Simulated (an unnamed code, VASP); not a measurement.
## Bi2Se3 in VASP and in the unnamed code

```
Se Bi
1.0
     4.19042    0.00000    0.00000
    -2.09521    3.62901    0.00000
     0.00000    0.00000   32.45693
Se Bi
6 4
Direct
  0.00000 0.00000 0.23100
  0.66667 0.33333 0.33917
  0.33333 0.66667 0.44740
  0.66667 0.33333 0.55260
  0.33333 0.66667 0.66084
  0.00000 0.00000 0.76900
  0.33333 0.66667 0.27902
  0.00000 0.00000 0.39926
  0.00000 0.00000 0.60074
  0.66667 0.33333 0.72098
```

Alike in both runs: functional PBE; k mesh 9 × 9 × 1; occupations gaussian, width 0.05 eV; no spin polarisation.

The unnamed code relaxed the structure, and its values are those at the end. VASP's run is a single point on that final structure, the one shown.

|  | VASP | unnamed code |
| --- | --- | --- |
| version | VASP 6.6.1 | unnamed code |
| potentials or method | VASP PAW PBE potentials, release 64 (Se, Bi_d) | scalar-relativistic, plane waves, PAW |
| plane-wave cutoff (eV) | 400 | 420 |
| valence electrons in the cell | 96 | 156 |

The unnamed code gave:

| Property | Result |
| --- | --- |
| gap on the k mesh at the Fermi level (eV) | 0.79 |
| least direct gap on the mesh (eV) | 0.83 |
| rms of the force components (eV/Å) | 0.000 |

**Question.** What did VASP give for the same quantities?

**Answer.** gap on the k mesh at the Fermi level (eV): 0.79; least direct gap on the mesh (eV): 0.83; rms of the force components (eV/Å): 0.005.

VASP's potentials hold 96 valence electrons a cell and the unnamed code's 156, so a difference there can come from the potentials and not from the codes. The unnamed code's warnings: xc potential rough in thin density.

Spin-orbit coupling is off throughout.

Cost of the runs:

- unnamed code: 117 s of wall time on 1 thread of an Intel Xeon 6975P-C (Granite Rapids), started by `dft run input.yaml --threads 1 --pin off --max-ram 2560MiB --backend cpu --events-out ev --progress --plain --runs-dir out`.

Each time is that of a single run on a host shared with other jobs, which can slow it. The unnamed code's time covers its whole relaxation, of 3 steps. The unnamed code was a development build. These times show the scale of the cost.
